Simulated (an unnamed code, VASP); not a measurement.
# ZrBr: VASP beside the unnamed code

```
Zr Br
1.0
     1.77460    1.02457    9.48013
    -1.77460    1.02457    9.48013
     0.00000   -2.04913    9.48013
Zr Br
2 2
Direct
  0.20920 0.20920 0.20920
  0.79080 0.79080 0.79080
  0.39170 0.39170 0.39170
  0.60830 0.60830 0.60830
```

Change from the starting cell: volume scaled by 1.04, crystal datasets.

Alike in both runs: task electric field gradients; functional LDA; k mesh 10 × 10 × 10; occupations fermi-dirac, width 0.02 eV; no spin polarisation.

|  | VASP | unnamed code |
| --- | --- | --- |
| version | VASP 6.6.1 | unnamed code |
| potentials or method | VASP PAW LDA potentials, release 64 (Zr_sv, Br), cutoff 520 eV | all-electron PAW with datasets made for the crystal, scalar-relativistic |

The unnamed code gave:

```
pressure (GPa)                                                : -5.9
traceless stress, the component that is largest in VASP (GPa) : -0.42
rms of the force components (eV/Å)                            : 0.247
size of Vzz on the site where it differs most (V/Å²)          : 11.6
```

Q: What did VASP give for the same quantities?

A: Pressure (GPa): -5.8; traceless stress, the component that is largest in VASP (GPa): -0.40; rms of the force components (eV/Å): 0.243; size of Vzz on the site where it differs most (V/Å²): 15.3.

LDA's correlation is that of Perdew and Zunger in VASP and of Perdew and Wang (1992) in the unnamed code. Atom by atom the forces differ by 0.007 eV/Å (rms over components). The unnamed code ran all-electron here, and VASP with PAW potentials.

How long it took:

- unnamed code: 25 s of wall time on 1 thread of an Intel Xeon 6975P-C (Granite Rapids), started by `dft run input.yaml --threads 1 --pin off --max-ram 4096MiB --backend cpu --events-out ev --progress --plain --runs-dir out`.

Each time is that of a single run on a shared host, so it is rough. A run may also have computed things that aren't shown. The unnamed code was a development build. These times show the scale of the cost.
